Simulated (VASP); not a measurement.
# Y2GeRh3 (R-3m) in VASP: further runs, part 2 of 2

VASP 6.6.1.

## Step 3: Single point, LDA

Contents of INCAR:

```
PREC = Accurate
ENCUT = 500
EDIFF = 1E-6
ISMEAR = -1
SIGMA = 0.05
LREAL = F
LASPH = T
NELM = 120
ALGO = Normal
ISIF = 2
LWAVE = F
LCHARG = F
NBANDS = 50
GGA_COMPAT = F
```

Contents of KPOINTS:

```
regular mesh
0
Gamma
  7 7 7
```

Contents of POSCAR:

```
Y2GeRh3
1.0
    2.7355224018      1.5793545951      3.8909235600
   -2.7355224018      1.5793545951      3.8909235600
    0.0000000000     -3.1587091902      3.8909235600
Y Ge Rh
2 1 3
Direct
    0.6282134562      0.6282134562      0.6282134562
    0.3717865438      0.3717865438      0.3717865438
    0.0000000000      0.0000000000      0.0000000000
    0.0000000000      0.0000000000      0.5000000000
    0.0000000000      0.5000000000      0.0000000000
    0.5000000000      0.0000000000      0.0000000000
```

Potentials or basis: VASP PAW LDA potentials, release 64 (Y_sv, Ge_d, Rh_pv).

Run with:

```sh
> cat potpaw_LDA.64/Y_sv/POTCAR potpaw_LDA.64/Ge_d/POTCAR potpaw_LDA.64/Rh_pv/POTCAR > POTCAR
> mpirun -np 1 vasp_std > vasp.out
```

OUTCAR:

```text
PREC = Accurate
   ENCUT = 500
   EDIFF = 1E-6
   ISMEAR = -1
   LREAL = F
   LASPH = T
   NELM = 120
   ISIF = 2

 ion  position               nearest neighbor table
   1  0.628  0.628  0.628-   5 2.87   6 2.87   4 2.87   2 2.99   4 3.12   4 3.12   5 3.12   6 3.12
                             6 3.12   5 3.12   3 3.19   3 3.19   3 3.19   2 3.28   2 3.28   2 3.28
   2  0.372  0.372  0.372-   5 2.87   6 2.87   4 2.87   1 2.99   4 3.12   4 3.12   5 3.12   6 3.12
                             5 3.12   6 3.12   3 3.19   3 3.19   3 3.19   1 3.28   1 3.28   1 3.28
   3  0.000  0.000  0.000-   5 2.51   6 2.51   5 2.51   6 2.51   4 2.51   4 2.51   2 3.19   1 3.19
                             2 3.19   1 3.19   2 3.19   1 3.19
   4  0.000  0.000  0.500-   3 2.51   3 2.51   5 2.74   6 2.74   5 2.74   6 2.74   1 2.87   2 2.87
                             2 3.12   1 3.12   2 3.12   1 3.12
   5  0.000  0.500  0.000-   3 2.51   3 2.51   6 2.74   6 2.74   4 2.74   4 2.74   1 2.87   2 2.87
                             2 3.12   1 3.12   2 3.12   1 3.12
   6  0.500  0.000  0.000-   3 2.51   3 2.51   5 2.74   5 2.74   4 2.74   4 2.74   1 2.87   2 2.87
                             1 3.12   2 3.12   1 3.12   2 3.12

  LATTYP: Found a trigonal (rhomboedric) cell.
 ALAT       =     5.0116593956
 COS(alpha) =     0.4041355828

  Lattice vectors:

 A1 = (   2.7355224018,   1.5793545951,   3.8909235600)
[... 195 lines left out ...]
      2     -37.7379      2.00000
      3     -37.7379      2.00000
      4     -37.7074      2.00000
      5     -37.6530      2.00000
      6     -37.6530      2.00000
[... 1261 lines left out ...]
     49      12.6784      0.00000
     50      12.9960      0.00000

 [... further k-points ...]

------------------------ aborting loop because EDIFF is reached ----------------------------------------

  FORCE on cell =-STRESS in cart. coord.  units (eV):
  Direction    XX          YY          ZZ          XY          YZ          ZX
  --------------------------------------------------------------------------------------
  -------------------------------------------------------------------------------------
  Total        0.2373151      0.2373151      0.2938767      0.0000000      0.0000000     -0.0000000
  in kB        3.7697454      3.7697454      4.6682263      0.0000000      0.0000000     -0.0000000
  external PRESSURE =       4.0692390 kB  Pullay stress =       0.0000000 kB

 VOLUME and BASIS-vectors are now :
 -----------------------------------------------------------------------------
  energy-cutoff  :      500.00
  volume of cell :      100.86
      direct lattice vectors                 reciprocal lattice vectors
     2.735522402  1.579354595  3.890923560     0.182780444  0.105528339  0.085669463
    -2.735522402  1.579354595  3.890923560    -0.182780444  0.105528339  0.085669463
     0.000000000 -3.158709190  3.890923560     0.000000000 -0.211056677  0.085669463

 POSITION                                       TOTAL-FORCE (eV/Angst)
 -----------------------------------------------------------------------------------
      0.00000      0.00000      7.33299        -0.000000      0.000000     -0.008112
      0.00000      0.00000      4.33978        -0.000000     -0.000000      0.008112
      0.00000      0.00000      0.00000        -0.000000     -0.000000      0.000000
      0.00000     -1.57935      1.94546         0.000000      0.000000      0.000000
     -1.36776      0.78968      1.94546         0.000000     -0.000000      0.000000
      1.36776      0.78968      1.94546        -0.000000     -0.000000      0.000000
 -----------------------------------------------------------------------------------
    total drift:                                0.000000      0.000000     -0.000000

  FREE ENERGIE OF THE ION-ELECTRON SYSTEM (eV)
  ---------------------------------------------------
  free  energy   TOTEN  =       -50.7047239784 eV

  energy  without entropy=      -50.6776675971  energy(sigma->0) =      -50.69119579
```

It took 5.3 min on 1 thread of Oxide Virtual Turin-like, shared host; peak memory 0.3 GiB.

What came out:

| Quantity | Value |
| --- | --- |
| Free energy | -50.7047 eV |
| Pressure | 0.4 GPa |
| Largest force | 0.008 eV/Å |
| Band gap on the k mesh | zero (an odd number of electrons rules out a gap without spin polarisation) |

Forces on the atoms (eV/Å):
```
Y    0.000  0.000 -0.008
Y    0.000  0.000  0.008
Ge   0.000  0.000  0.000
Rh   0.000  0.000  0.000
Rh   0.000  0.000  0.000
Rh   0.000  0.000  0.000
```

Levels at points of the mesh, in eV from the Fermi level:
```tsv
k point	band 38	band 39	band 40	band 41	band 42	band 43
(0.00, 0.00, 0.00)	-1.09	-1.09	-1.03	-0.66	-0.66	0.95
```

## Step 4: Relaxation of cell and atoms, LDA

This run uses another cell than the first one, of 17.69 Å³/atom.

Contents of INCAR:

```
  PREC = Accurate
  ENCUT = 500
  EDIFF = 1E-7
  ISMEAR = -1
  SIGMA = 0.05
  LREAL = F
  LASPH = T
  NELM = 120
  ALGO = Normal
  ISIF = 3
  LWAVE = F
  LCHARG = F
  GGA = CA
  IBRION = 2
  NSW = 70
  EDIFFG = -0.005
  GGA_COMPAT = F
  NELMIN = 4
```

KPOINTS is that of step 3.

Contents of POSCAR:

```
Y2GeRh3
1.0
    2.7885870503      1.6099914841      3.9394854616
   -2.7885870503      1.6099914841      3.9394854616
    0.0000000000     -3.2199829683      3.9394854616
Y Ge Rh
2 1 3
Direct
    0.6293433400      0.6293433400      0.6293433400
    0.3706566600      0.3706566600      0.3706566600
    0.0000000000      0.0000000000      0.0000000000
    0.0000000000      0.0000000000      0.5000000000
    0.0000000000      0.5000000000      0.0000000000
    0.5000000000      0.0000000000      0.0000000000
```

Run with:

```sh
> cat potpaw_LDA.64/Y_sv/POTCAR potpaw_LDA.64/Ge_d/POTCAR potpaw_LDA.64/Rh_pv/POTCAR > POTCAR
> mpirun -np 1 vasp_std > vasp.out
```

Run time: 55 min. Hardware: 1 thread of Oxide Virtual Turin-like, shared host; peak memory 0.31 GiB.

The run converged. Its results:

```yaml
Free_energy: -50.7068 eV
Relaxed_volume: 16.85 Å³/atom
Relaxed_cell: a = 5.016 Å, b = 5.016 Å, c = 5.016 Å, α = 66.14°, β = 66.14°, γ = 66.14°
Space_group_after_relaxing_to_0.1_Å: R-3m (No. 166)
Energy_gained_by_relaxing: 19.6 meV/atom
Ionic_steps: 11
Pressure_after_relaxing: 0.0 GPa
Band_gap_on_the_k_mesh: zero (an odd number of electrons rules out a gap without spin polarisation)
```

Step by step:
```csv
step,energy change (eV),largest force (eV/Å),pressure (GPa),volume (Å³)
1,0.0000,0.0457,-7.15,106.12
2,0.1546,0.4141,13.58,94.45
3,-0.1144,0.1219,-0.15,101.30
4,-0.1145,0.1254,0.00,101.20
5,-0.1165,0.0834,0.02,101.15
6,-0.1172,0.0519,0.02,101.10
7,-0.1173,0.0406,0.02,101.09
8,-0.1175,0.0077,-0.04,101.11
9,-0.1175,0.0010,-0.06,101.12
10,-0.1174,0.0005,0.10,101.02
11,-0.1175,0.0007,0.00,101.09
```

Final structure:
```yaml
crystal:
  lattice:
    - [2.73721, 1.58033, 3.89493]
    - [-2.73721, 1.58033, 3.89493]
    - [0.00000, -3.16066, 3.89493]
  atoms:
    - { symbol: Y, position: [0.62820, 0.62820, 0.62820] }
    - { symbol: Y, position: [0.37180, 0.37180, 0.37180] }
    - { symbol: Ge, position: [0.00000, 0.00000, 0.00000] }
    - { symbol: Rh, position: [0.00000, 0.00000, 0.50000] }
    - { symbol: Rh, position: [0.00000, 0.50000, 0.00000] }
    - { symbol: Rh, position: [0.50000, 0.00000, 0.00000] }
```

Levels at points of the mesh, in eV from the Fermi level:
```csv
k point,band 36,band 37,band 38,band 39,band 40,band 41,band 42,band 43,band 44,band 45
"(0.00, 0.00, 0.00)",-1.09,-1.09,-1.09,-1.09,-1.03,-0.65,-0.65,0.94,1.22,1.68
```
